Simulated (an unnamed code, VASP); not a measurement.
**One calculation of Hf, two programs**

```
Hf
1.0
    -1.74804    1.74804    1.74804
     1.74804   -1.74804    1.74804
     1.74804    1.74804   -1.74804
Hf
1
Cartesian
  0.0000 0.0000 0.0000
```

Alike in both runs: task single point; functional PBE; k mesh 16 × 16 × 16; occupations gaussian, width 0.1 eV; no spin polarisation.

```csv
,VASP,unnamed code
version,VASP 6.6.1,unnamed code
potentials or method,"VASP PAW PBE potentials, release 64 (Hf_pv), cutoff 500 eV","scalar-relativistic, plane waves, PAW"
valence electrons in the cell,10,26
```

|  | VASP | unnamed code | unnamed code less VASP |
| --- | --- | --- | --- |
| gap on the k mesh at the Fermi level (eV) | none | none | - |
| pressure (GPa) | 4.2 | 4.5 | +0.33 |

A gap of «none» marks a metal or a gap that the smearing closes. The functional is the same, so the differences come from potentials, cutoffs and numerics. VASP's potentials hold 10 valence electrons a cell and the unnamed code's 26, so a difference there can come from the potentials and not from the codes.

Spin-orbit coupling is off throughout.
